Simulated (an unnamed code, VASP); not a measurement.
**One calculation of MoS2, two programs**

File INCAR:

```
ALGO = Normal
DIPOL = 0.5 0.5 0.294
EDIFF = 1E-7
ENCUT = 520
GGA = PE
GGA_COMPAT = False
IDIPOL = 3
ISIF = 2
ISMEAR = 0
LASPH = True
LCHARG = False
LDIPOL = True
LMAXMIX = 4
LORBIT = 11
LORBMOM = True
LREAL = False
LSORBIT = True
LWAVE = False
MAGMOM = 0 0 0 0 0 0 0 0 0
NBANDS = 39
NELM = 150
PREC = Accurate
SIGMA = 0.01
```

Contents of KPOINTS:

```
k-points
0
Gamma
  12 12 1
```

POSCAR

```
MoS2
1.0
    3.1838719043      0.0000000000      0.0000000000
   -1.5919359521      2.7573139516      0.0000000000
    0.0000000000      0.0000000000     30.5725179208
Mo S
1 2
Direct
    0.3333333333      0.6666666667      0.2943820337
    0.6666666667      0.3333333333      0.3451609394
    0.6666666667      0.3333333333      0.2436031280
```

Input for the unnamed code:

```yaml
crystal:
  lattice:
    - [3.1838719043, 0.0, 0.0]
    - [-1.5919359521, 2.7573139516, 0.0]
    - [0.0, 0.0, 30.5725179208]
  atoms:
    - { symbol: Mo, position: [0.3333333333, 0.6666666667, 0.2943820337] }
    - { symbol: S, position: [0.6666666667, 0.3333333333, 0.3451609394] }
    - { symbol: S, position: [0.6666666667, 0.3333333333, 0.243603128] }
  periodic: [true, true, false]
kpoints:
  mp_grid: { grid: [12, 12, 1] }
  band_path:
    path: [[0.0, 0.0, 0.0], [0.5, 0.0, 0.0], [0.3333333333, 0.3333333333, 0.0]]
    npoints: 1
hamiltonian:
  xc: pbe
scf:
  occupations: { method: fixed }
  n_extra_bands: 8
magnetization:
  noncollinear: true
  spin_orbit: true
output:
  forces: true
  stress: true
  eigenvalues: true
```

Alike in both runs: task single point; functional PBE; k mesh 12 × 12 × 1; non-collinear spin, spin-orbit coupling.

|  | VASP | unnamed code |
| --- | --- | --- |
| version | VASP 6.6.1 | unnamed code |
| potentials or method | VASP PAW PBE potentials, release 64 (Mo_sv, S) | plane waves, PAW |
| plane-wave cutoff (eV) | 520 | 420 |
| occupations | gaussian, width 0.01 eV | fixed |
| valence electrons in the cell | 26 | 26 |

```tsv
	VASP	unnamed code	unnamed code less VASP
rms of the force components (eV/Å)	0.089	0.094	+0.0052
```

Atom by atom the forces differ by 0.005 eV/Å (rms over components).

How long it took:

|  | unnamed code | VASP |
| --- | --- | --- |
| wall time | 35 s | not given |
| run on | 2 threads | 1 core |
| processor | AMD EPYC 7R13 (Zen 3) | Intel Xeon Platinum 8488C (Sapphire Rapids) |
| GPUs | 1 NVIDIA H100 GPU | none |
| launch command | not recorded | `mpirun -np 1 vasp_ncl > vasp.out` |

Each time is that of a single run on a host shared with other jobs, which can slow it. A run may also have computed things that aren't shown. The unnamed code was a development build. These times show the scale of the cost.
